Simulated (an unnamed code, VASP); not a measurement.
## Two plane-wave programs on InAs

```
CELL_PARAMETERS angstrom
0.00000 -3.09340 -3.09340
0.00000 3.09340 -3.09340
6.18680 0.00000 0.00000
ATOMIC_POSITIONS crystal
In 0.49506 0.50145 0.50000
In 0.99855 0.00494 0.00000
As 0.00829 0.49171 0.25000
As 0.50150 0.99850 0.75000
```

Change from the starting cell: mode 9 frozen in at -0.021 Å and mode 12 at -0.030 Å (largest displacements).

Alike in both runs: task single point; functional PBE; k mesh 10 × 10 × 8; occupations gaussian, width 0.15 eV; no spin polarisation.

```csv
,VASP,unnamed code
version,VASP 6.6.1,unnamed code
potentials or method,"VASP PAW PBE potentials, release 64 (In_d, As)","scalar-relativistic, plane waves, PAW"
plane-wave cutoff (eV),500,420
valence electrons in the cell,36,56
```

|  | VASP | unnamed code | unnamed code less VASP |
| --- | --- | --- | --- |
| gap on the k mesh at the Fermi level (eV) | none | none | - |
| pressure (GPa) | 0.1 | 0.1 | -0.04 |
| traceless stress, the component that is largest in VASP (GPa) | -0.87 | -0.87 | +0.005 |
| rms of the force components (eV/Å) | 0.226 | 0.225 | -0.0006 |

Atom by atom the forces differ by 0.001 eV/Å (rms over components). A gap of «none» marks a metal or a gap that the smearing closes. VASP's potentials hold 36 valence electrons a cell and the unnamed code's 56, so a difference there can come from the potentials and not from the codes.

Time and hardware:

|  | VASP | unnamed code |
| --- | --- | --- |
| wall time | not given | 75 s |
| run on | 1 core | 2 threads |
| processor | virtual AMD Turin | Arm Neoverse N1 |
| launch command | `mpirun -np 1 vasp_std > vasp.out` | `dft run input.yaml --threads 2 --pin off --max-ram 4096MiB --backend cpu --events-out ev --progress --plain --runs-dir out` |

Each run was timed once on a host shared with other jobs, which can slow it. A run may also have computed things that aren't shown. The unnamed code was a development build.
